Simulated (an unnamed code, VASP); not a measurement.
## Hf2ZrGe3: VASP beside the unnamed code

```
Zr Hf Ge
1.0
     5.60336   -5.04825    0.00000
     5.60336    5.04825    0.00000
     0.00000    0.00000    3.95100
Zr Hf Ge
2 4 6
Direct
  0.14475 0.85525 0.25000
  0.85525 0.14475 0.75000
  0.52174 0.81108 0.75000
  0.81108 0.52174 0.25000
  0.47826 0.18892 0.25000
  0.18892 0.47826 0.75000
  0.74688 0.91748 0.25000
  0.91748 0.74688 0.75000
  0.58521 0.41479 0.75000
  0.41479 0.58521 0.25000
  0.25312 0.08252 0.75000
  0.08252 0.25312 0.25000
```

Alike in both runs: functional PBE; k mesh 2 × 2 × 4; occupations gaussian, width 0.2 eV; no spin polarisation.

The unnamed code relaxed the structure, and its values are those at the end. VASP's run is a single point on that final structure, the one shown.

|  | VASP | unnamed code |
| --- | --- | --- |
| version | VASP 6.6.1 | unnamed code |
| potentials or method | VASP PAW PBE potentials, release 64 (Zr_sv, Hf_pv, Ge_d) | scalar-relativistic, plane waves, PAW |
| plane-wave cutoff (eV) | 520 | 420 |
| valence electrons in the cell | 148 | 212 |

|  | VASP | unnamed code | unnamed code less VASP |
| --- | --- | --- | --- |
| gap on the k mesh at the Fermi level (eV) | none | none | - |
| pressure (GPa) | -0.1 | 0.1 | +0.18 |
| rms of the force components (eV/Å) | 0.023 | 0.016 | -0.0066 |

A gap of «none» marks a metal or a gap that the smearing closes. With one functional, cell and mesh, what is left measures potentials, basis and numerics. VASP's potentials hold 148 valence electrons a cell and the unnamed code's 212, so a difference there can come from the potentials and not from the codes.

The k mesh is coarse, so the values compare programs but aren't converged. Neither program's run includes spin-orbit coupling.

Cost of the runs:

- unnamed code: 71 s of wall time on 1 thread of an Intel Xeon 6975P-C (Granite Rapids), started by `dft run input.yaml --threads 1 --pin off --max-ram 2560MiB --backend cpu --events-out ev --progress --plain --runs-dir out`.

Each run was timed once on a shared host, so it is rough. The unnamed code's time covers its whole relaxation, of 6 steps. The unnamed code was a development build.
